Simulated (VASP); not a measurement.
## CN2O: single point with r2SCAN+D3(BJ)

CN2O:

```xyz
16
Lattice="7.7418 0.0000 0.0000 0.0000 7.7418 0.0000 0.0000 0.0000 7.7418" Properties=species:S:1:pos:R:3 pbc="T T T"
N     0.0344   -0.4646   -0.2644
N     0.0588   -0.6144   -1.3581
N     7.7662    3.0507    5.3650
N     6.8233    3.0065    4.8510
N     6.8100    5.0975    2.3291
N     6.6315    4.6638    1.3402
N     3.5667    0.8138    6.0916
N     4.5573    0.3768    5.8167
O     3.2491    5.1035    6.7492
O     2.0533    6.3973    2.6156
O     1.9978    1.7455    0.8832
O     5.4237    1.3854    2.0813
C     3.9853    4.2823    6.5707
C     2.8339    5.6281    2.3786
C     1.7788    2.2717    1.8291
C     4.8064    0.5117    1.7073
```

```
Program                : VASP 6.6.1
Task                   : single point
Functional             : r2SCAN
Dispersion             : D3(BJ)
Potentials or basis    : VASP PAW PBE potentials, release 64 (N, O, C)
Cutoff                 : 580 eV
k mesh                 : 1 × 1 × 1
Occupations            : fermi-dirac, width 0.05 eV
Spin                   : no spin polarisation
Dipole correction      : no
Further INCAR settings : ALGO = Normal; EDIFF = 1e-06; NBANDS = 54
```

| Property | Result |
| --- | --- |
| Pressure | 1.6 GPa |
| Largest force | 5.672 eV/Å |
| Dispersion energy per atom | -0.023 eV |

Forces on the atoms (eV/Å):
```
N   -0.026  0.055  0.316
N    0.041 -0.055 -0.346
N    4.965  0.245  2.731
N   -4.945 -0.260 -2.710
N    0.290  0.785  1.778
N   -0.321 -0.801 -1.775
N    1.451 -0.654 -0.465
N   -1.451  0.639  0.397
O   -1.509  1.680  0.356
O   -1.194  1.172  0.368
O    0.784 -1.888 -3.455
O    0.077  0.118  0.031
C    1.480 -1.679 -0.343
C    1.183 -1.193 -0.349
C   -0.857  1.942  3.496
C    0.033 -0.105 -0.030
```

Stress tensor (GPa, compression positive):
```
 1.71 -0.50  0.65
-0.50  0.97  1.09
 0.65  1.09  2.11
```

Levels at points of the mesh, in eV from the Fermi level:
```tsv
k point	band 38	band 39	band 40	band 41	band 42	band 43
(0.00, 0.00, 0.00)	-1.50	-1.46	-1.29	5.80	5.86	5.96
```

Wall time 2.4 min on 1 thread of Intel Xeon 8481C (shared host), peak memory 0.62 GiB.

Caveat: the k points lie up to 0.81 Å⁻¹ apart, too coarse for converged energies, forces and pressures; the standard files for N, O and F lose accuracy on very short bonds; the PAW data sets were made with another functional, which shifts forces and pressure a little.
